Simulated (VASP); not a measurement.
# Hf in VASP: single point with PBEsol

Aim: the single point of Hf with PBEsol.

All numbers are computed with VASP 6.6.1; they aren't measurements. Logs are shortened: lines on timing, memory, paths and dates and some standing lists are left out, and cuts for length are marked.

## 1. The cell of the first run

The cell holds a slab with vacuum, 6 atoms: a = 3.159 Å, b = 3.159 Å, c = 28.498 Å, α = 90.00°, β = 90.00°, γ = 60.00°.

## 2. Single point, PBEsol

INCAR reads:

```
PREC = Accurate
ENCUT = 520
EDIFF = 1E-6
ISMEAR = 1
SIGMA = 0.1
LREAL = F
LASPH = T
NELM = 60
ALGO = Normal
ISIF = 2
LWAVE = F
LCHARG = F
LDIPOL = T
IDIPOL = 3
DIPOL = 0.5 0.5 0.500
GGA = PS
NBANDS = 39
```

KPOINTS reads:

```
Automatic mesh
0
Gamma
  20 20 1
```

POSCAR reads:

```
Hf
1.0
    3.1590465010      0.0000000000      0.0000000000
    1.5795232500      2.7358145220      0.0000000000
    0.0000000000      0.0000000000     28.4984132530
Hf
6
Direct
    0.6666666667      0.6666666667      0.2807173834
    0.0000000000      0.0000000000      0.3684304301
    0.6666666667      0.6666666667      0.4561434767
    0.0000000000      0.0000000000      0.5438565233
    0.6666666667      0.6666666667      0.6315695699
    0.0000000000      0.0000000000      0.7192826166
```

Potentials or basis: VASP PAW PBE potentials, release 64 (Hf_pv).

The run is started by

```sh
> cat potpaw_PBE.64/Hf_pv/POTCAR > POTCAR
> mpirun -np 1 vasp_std > vasp.out
```

OUTCAR:

```text
PREC = Accurate
   ENCUT = 520
   EDIFF = 1E-6
   ISMEAR = 1
   LREAL = F
   LASPH = T
   NELM = 60
   ISIF = 2
   GGA = PS

 ion  position               nearest neighbor table
   1  0.667  0.667  0.281-   2 3.09   2 3.09   2 3.09
   2  0.000  0.000  0.368-   3 3.09   3 3.09   3 3.09   1 3.09   1 3.09   1 3.09
   3  0.667  0.667  0.456-   2 3.09   4 3.09   2 3.09   4 3.09   2 3.09   4 3.09
   4  0.000  0.000  0.544-   3 3.09   5 3.09   3 3.09   5 3.09   3 3.09   5 3.09
   5  0.667  0.667  0.632-   4 3.09   4 3.09   4 3.09   6 3.09   6 3.09   6 3.09
   6  0.000  0.000  0.719-   5 3.09   5 3.09   5 3.09

  LATTYP: Found a hexagonal cell.
 ALAT       =     3.1590465011
 C/A-ratio  =     9.0212072672

  Lattice vectors:

 A1 = (  -1.5795232500,  -2.7358145220,   0.0000000000)
 A2 = (   3.1590465010,   0.0000000000,   0.0000000000)
 A3 = (   0.0000000000,   0.0000000000,  28.4984132530)

Analysis of symmetry for initial positions (statically):
=====================================================================
 Subroutine PRICEL returns:
 Original cell was already a primitive cell.

 Routine SETGRP: Setting up the symmetry group for a
 hexagonal supercell.

 Subroutine GETGRP returns: Found 12 space group operations
 (whereof  6 operations were pure point group operations)
 out of a pool of 24 trial point group operations.

The static configuration has the point symmetry C_3v.
 The point group associated with its full space group is D_3d.

Analysis of symmetry for dynamics (positions and initial velocities):
=====================================================================
 Subroutine PRICEL returns:
 Original cell was already a primitive cell.

 Routine SETGRP: Setting up the symmetry group for a
 hexagonal supercell.

 Subroutine GETGRP returns: Found 12 space group operations
 (whereof  6 operations were pure point group operations)
 out of a pool of 24 trial point group operations.

The dynamic configuration has the point symmetry C_3v.
 The point group associated with its full space group is D_3d.

 Subroutine INISYM returns: Found 12 space group operations
 (whereof  6 operations are pure point group operations),
 and found     1 'primitive' translations

----------------------------------------------------------------------------------------

                                     Primitive cell

  volume of cell :     246.2994

  direct lattice vectors                    reciprocal lattice vectors
     3.159046501  0.000000000  0.000000000     0.316551212 -0.182760928  0.000000000
     1.579523250  2.735814522  0.000000000     0.000000000  0.365521855  0.000000000
     0.000000000  0.000000000 28.498413253     0.000000000  0.000000000  0.035089673

  length of vectors
     3.159046501  3.159046501 28.498413253     0.365521855  0.365521855  0.035089673

  position of ions in fractional coordinates (direct lattice)
     0.666666667  0.666666667  0.280717383
     0.000000000  0.000000000  0.368430430
     0.666666667  0.666666667  0.456143477
     0.000000000  0.000000000  0.543856523
     0.666666667  0.666666667  0.631569570
     0.000000000  0.000000000  0.719282617

  ion indices of the primitive-cell ions
   primitive index   ion index
                 1           1
                 2           2
                 3           3
                 4           4
                 5           5
                 6           6

----------------------------------------------------------------------------------------

 KPOINTS: Automatic mesh

Automatic generation of k-mesh.
 Grid dimensions read from file:
 generate k-points for:   20   20    1

 Generating k-lattice:

  Cartesian coordinates                     Fractional coordinates (reciprocal lattice)
     0.015827561 -0.009138046  0.000000000     0.050000000  0.000000000  0.000000000
     0.000000000  0.018276093  0.000000000     0.000000000  0.050000000  0.000000000
     0.000000000  0.000000000  0.035089673     0.000000000  0.000000000  1.000000000

  Length of vectors
     0.018276093  0.018276093  0.035089673

  Shift w.r.t. Gamma in fractional coordinates (k-lattice)
     0.000000000  0.000000000  0.000000000

 Subroutine IBZKPT returns following result:
 ===========================================

 Found     44 irreducible k-points:

 Following reciprocal coordinates:
            Coordinates               Weight
  0.000000  0.000000  0.000000      1.000000
  0.050000  0.000000  0.000000      6.000000
  0.100000 -0.000000  0.000000      6.000000
  0.150000  0.000000  0.000000      6.000000
  0.200000 -0.000000  0.000000      6.000000
  0.250000 -0.000000  0.000000      6.000000
[... 16 lines left out ...]
  0.300000  0.100000  0.000000     12.000000
  0.350000  0.100000  0.000000     12.000000
 [... further k-points ...]
   k-points           NKPTS =     44   k-points in BZ     NKDIM =     44   number of bands    NBANDS=     39
   number of dos      NEDOS =    301   number of ions     NIONS =      6
   total plane-waves  NPLWV = 124416
   dimension x,y,z NGX =    24 NGY =   24 NGZ =  216
   dimension x,y,z NGXF=    48 NGYF=   48 NGZF=  432
   ions per type =               6
   NGX,Y,Z   is equivalent  to a cutoff of  12.63, 12.63, 12.60 a.u.
   NGXF,Y,Z  is equivalent  to a cutoff of  25.26, 25.26, 25.20 a.u.
 SYSTEM =  unknown system
   PREC   = accura    normal or accurate (medium, high low for compatibility)
   ISTART =      0    job   : 0-new  1-cont  2-samecut
   ICHARG =      2    charge: 1-file 2-atom 10-const
   ISPIN  =      1    spin polarized calculation?
   LNONCOLLINEAR =      F non collinear calculations
   LSORBIT =      F    spin-orbit coupling
   LASPH  =      T    aspherical Exc in radial PAW
   ENCUT  =  520.0 eV  38.22 Ry    6.18 a.u.   5.87  5.87 52.99*2*pi/ulx,y,z
   NELM   =     60;   NELMIN=  2; NELMDL= -5     # of ELM steps
   EDIFF  = 0.1E-05   stopping-criterion for ELM
   LREAL  =      F    real-space projection
[... 7 lines left out ...]
   TEBEG  =    0.0;   TEEND  =   0.0 temperature during run
   PSTRESS=    0.0 pullay stress
   NELECT =      60.0000    total number of electrons
   NUPDOWN=      -1.0000    fix difference up-down
   EMIN   =  10.00;   EMAX   =-10.00  energy-range for DOS
   EFERMI =   0.00;   METHOD = LEGACY
   ISMEAR =     1;   SIGMA  =   0.10  broadening in eV -4-tet -1-fermi 0-gaus
   EFERMI_NEDOS =   21; number of points for ismear=-14 and -15
   IALGO  =     38    algorithm
   IMIX   =      4    mixing-type and parameters
     AMIX     =   0.40;   BMIX     =  1.00
     AMIX_MAG =   1.60;   BMIX_MAG =  1.00
  volume/ion in A,a.u.               =      41.05       277.02
  Fermi-wavevector in a.u.,A,eV,Ry     =   1.022439  1.932130 14.223283  1.045382
  Thomas-Fermi vector in A             =   2.156119
   LORBIT       =      0    0 simple, 1 ext, 2 COOP (PROOUT), +10 PAW based schemes
   GGA     = PS    functional components
   LHFCALC =     F    Hartree Fock is set to
   AEXX    =    0.0000 exact exchange contribution
   IVDW    =     0    specifies the selected vdW correction
   LEPSILON=     F    determine dielectric tensor
   LRPA    =     F    only Hartree local field effects (RPA)
 non-spin polarized calculation
 Methfessel and Paxton  Order N= 1 SIGMA  =   0.10
  energy-cutoff  :      520.00
  volume of cell :      246.30
 maximum number of plane-waves:      6664
   NGX = 11   NGY = 11   NGZ =105

 dipolmoment           0.000000      0.000000     -0.000000 electrons x Angstroem

 number of electron      59.9999996 magnetization

 dipolmoment           0.000000      0.000000      0.000000 electrons x Angstroem

 Free energy of the ion-electron system (eV)
  ---------------------------------------------------
  ext. energy  EPLUGINS =         0.00000000
  ---------------------------------------------------
  free energy    TOTEN  =       -60.84155015 eV

  energy without entropy =      -60.84824039  energy(sigma->0) =      -60.84378023

 E-fermi :   0.6141     XC(G=0):  -6.8477

 val. band max:        0.6107008617   @ k =  -0.4500   0.2500   0.0000
 cond. band min:       0.6199151466   @ k =   0.2500   0.1000   0.0000
 fundamental gap:      0.0092142849
 Fermi energy:         0.6141369019

 k-point     1 :       0.0000    0.0000    0.0000
  band No.  band energies     occupation
      1     -30.4132      2.00000
      2     -30.3862      2.00000
      3     -30.2019      2.00000
      4     -29.9029      2.00000
      5     -29.7921      2.00000
      6     -29.7921      2.00000
[... 31 lines left out ...]
     38       1.9252     -0.00000
     39       1.9490     -0.00000

 k-point     2 :       0.0500    0.0000    0.0000
  band No.  band energies     occupation
      1     -30.4080      2.00000
      2     -30.3824      2.00000
      3     -30.1992      2.00000
      4     -29.9065      2.00000
      5     -29.8096      2.00000
      6     -29.8058      2.00000
[... 31 lines left out ...]
     38       1.9862     -0.00000
     39       2.0798     -0.00000

 k-point     3 :       0.1000   -0.0000    0.0000
  band No.  band energies     occupation
      1     -30.3931      2.00000
      2     -30.3716      2.00000
      3     -30.1911      2.00000
      4     -29.9222      2.00000
      5     -29.8588      2.00000
      6     -29.8411      2.00000
[... 31 lines left out ...]
     38       2.1032     -0.00000
     39       2.1649     -0.00000

 k-point     4 :       0.1500    0.0000    0.0000
  band No.  band energies     occupation
      1     -30.3704      2.00000
      2     -30.3551      2.00000
      3     -30.1791      2.00000
      4     -29.9665      2.00000
      5     -29.9320      2.00000
      6     -29.8798      2.00000
[... 31 lines left out ...]
     38       2.1661     -0.00000
     39       2.3944     -0.00000
[... 754 lines left out ...]
     38       2.4643     -0.00000
     39       2.5823     -0.00000

 k-point    23 :       0.3000    0.1000    0.0000
  band No.  band energies     occupation
      1     -30.3094      2.00000
      2     -30.3090      2.00000
      3     -30.1672      2.00000
      4     -30.1464      2.00000
      5     -30.1052      2.00000
      6     -29.9785      2.00000
[... 31 lines left out ...]
     38       2.4663     -0.00000
     39       2.7966      0.00000

 k-point    24 :       0.3500    0.1000    0.0000
  band No.  band energies     occupation
      1     -30.2976      2.00000
      2     -30.2954      2.00000
      3     -30.2272      2.00000
      4     -30.2237      2.00000
      5     -30.1114      2.00000
      6     -30.0339      2.00000
[... 31 lines left out ...]
     38       2.3293     -0.00000
     39       2.8378      0.00000

 [... further k-points ...]

------------------------ aborting loop because EDIFF is reached ----------------------------------------

 vacuum level on the upper side and lower side of the slab       (xc-potential included)        -0.376        -0.376

  FORCE on cell =-STRESS in cart. coord.  units (eV):
  Direction    XX          YY          ZZ          XY          YZ          ZX
  --------------------------------------------------------------------------------------
  -------------------------------------------------------------------------------------
  Total       -2.6914932     -2.6914932     -3.2354461      0.0000000     -0.0000000      0.0000000
  in kB      -17.5081602    -17.5081602    -21.0465736      0.0000000     -0.0000000      0.0000000
  external PRESSURE =     -18.6876314 kB  Pullay stress =       0.0000000 kB

 VOLUME and BASIS-vectors are now :
 -----------------------------------------------------------------------------
  energy-cutoff  :      520.00
  volume of cell :      246.30
      direct lattice vectors                 reciprocal lattice vectors
     3.159046501  0.000000000  0.000000000     0.316551212 -0.182760928  0.000000000
     1.579523250  2.735814522  0.000000000     0.000000000  0.365521855  0.000000000
     0.000000000  0.000000000 28.498413253     0.000000000  0.000000000  0.035089673

 POSITION                                       TOTAL-FORCE (eV/Angst)
 -----------------------------------------------------------------------------------
      3.15905      1.82388      8.00000        -0.000000     -0.000000      0.706140
      0.00000      0.00000     10.49968         0.000000      0.000000     -0.783410
      3.15905      1.82388     12.99937         0.000000     -0.000000      0.133242
      0.00000      0.00000     15.49905         0.000000      0.000000     -0.133242
      3.15905      1.82388     17.99873        -0.000000     -0.000000      0.783410
      0.00000      0.00000     20.49841         0.000000     -0.000000     -0.706140
 -----------------------------------------------------------------------------------
    total drift:                               -0.000000     -0.000000     -0.000000

  FREE ENERGIE OF THE ION-ELECTRON SYSTEM (eV)
  ---------------------------------------------------
  free  energy   TOTEN  =       -60.8415501509 eV

  energy  without entropy=      -60.8482403927  energy(sigma->0) =      -60.84378023

 vacuum level on the upper side and lower side of the slab         4.768         4.768
```

Run time: 11 min. Hardware: 1 thread of AMD EPYC 9R45 (Zen 5), shared host; peak memory 0.48 GiB.

Results:

| Property | Result |
| --- | --- |
| Free energy | -60.8416 eV |
| Largest force | 0.783 eV/Å |
| Band gap on the k mesh | zero (bands 30 and 31 overlap by 1.51 eV) |

Forces on the atoms (eV/Å):
```
Hf   0.000  0.000  0.706
Hf   0.000  0.000 -0.783
Hf   0.000  0.000  0.133
Hf   0.000  0.000 -0.133
Hf   0.000  0.000  0.783
Hf   0.000  0.000 -0.706
```

Caveat: the PAW data sets were made with another functional, which shifts forces and pressure a little; spin-orbit coupling is left out, which moves the levels of the heavy elements.
